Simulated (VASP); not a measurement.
Here is a VASP 6.6.1 calculation.

File INCAR:

```
ALGO = Normal
EDIFF = 1E-6
ENCUT = 520
GGA = PE
ISIF = 2
ISMEAR = 0
LASPH = True
LCHARG = False
LREAL = False
LWAVE = False
NBANDS = 16
NELM = 60
PREC = Accurate
SIGMA = 0.05
```

Contents of KPOINTS:

```
k-points
0
Gamma
  10 10 10
```

The input POSCAR:

```
GaSb
1.0
    0.0000000000      3.0590000000      3.0590000000
    3.0590000000      0.0000000000      3.0590000000
    3.0590000000      3.0590000000      0.0000000000
Ga Sb
1 1
Direct
    0.0000000000      0.0000000000      0.0000000000
    0.2770238708      0.2438753518      0.2459719934
```

Potentials or basis: VASP PAW PBE potentials, release 64 (Ga_d, Sb).

Run with:

```bash
$ cat potpaw_PBE.64/Ga_d/POTCAR potpaw_PBE.64/Sb/POTCAR > POTCAR
$ mpirun -np 1 vasp_std > vasp.out
```

Problem. Estimate the band gap on the k mesh.

Solution. 0.14 eV, direct.

Problem. Estimate the pressure.

Solution. 2.6 GPa.

Problem. Estimate the largest force.

Solution. 0.915 eV/Å.

Forces in eV/Å, atoms in the order of the input:
```
Ga  -0.356  0.619  0.572
Sb   0.356 -0.619 -0.572
```

Caveat: spin-orbit coupling is left out, which moves the levels of the heavy elements. A k mesh can miss the band edges.

Run time: a run of the PBE single point behind this (2 atoms in its input) took 2.3 min of wall time on one MPI rank of Intel Xeon Platinum 8488C (Sapphire Rapids). The host was shared with other jobs.
